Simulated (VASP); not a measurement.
Here is a VASP 6.6.1 calculation.

INCAR

```
SYSTEM = Al2Ag3
PREC     = Accurate       ! precision mode
ENCUT    = 400            ! plane-wave cutoff, eV
EDIFF    = 1E-6           ! SCF threshold, eV
ISMEAR   = -1             ! smearing method
SIGMA    = 0.05           ! smearing width, eV
LREAL    = .FALSE.        ! projectors in reciprocal space
LASPH    = .TRUE.         ! aspherical terms in the spheres
NELM     = 120            ! most SCF steps
ALGO     = Normal         ! electronic algorithm
ISIF     = 2              ! what is computed and relaxed
LWAVE    = .FALSE.        ! write WAVECAR
LCHARG   = .FALSE.        ! write CHGCAR
LDIPOL   = .TRUE.       
IDIPOL   = 3            
DIPOL    = 0.5 0.5 0.504
GGA      = RE             ! functional
NBANDS   = 28             ! bands
GGA_COMPAT= .FALSE.      
NELMDL   = -8
```

KPOINTS

```
Automatic mesh
0
G
  10 10 1
  0 0 0
```

POSCAR

```
Al2Ag3
1.0
    2.9263865524      0.0000000000      0.0000000000
   -1.4631932762      2.5343250957      0.0000000000
    0.0000000000      0.0000000000     23.8552088600
Ag Al
3 2
Direct
    0.6666666667      0.3333333333      0.3143967443
    0.6666666667      0.3333333333      0.5038085179
    0.6666666667      0.3333333333      0.6943220167
    0.0000000000      0.0000000000      0.4071983721
    0.0000000000      0.0000000000      0.6004936029
```

Potentials or basis: VASP PAW PBE potentials, release 64 (Ag, Al).

Run with:

```sh
$ cat potpaw_PBE.64/Ag/POTCAR potpaw_PBE.64/Al/POTCAR > POTCAR
$ mpirun -np 1 vasp_std > vasp.out
```

(1) What does it give for the band gap on the k mesh?

(2) What does it give for the largest force?

## Answers

(1) zero (an odd number of electrons rules out a gap without spin polarisation).

(2) 0.070 eV/Å.

Caveat: the PAW data sets were made with another functional, which shifts forces and pressure a little.

Run time: the revPBE single point behind this (5 atoms in its input) took 1.8 min (wall time) on one MPI rank of Intel Xeon (Emerald Rapids). The host was shared, so the time is rough.
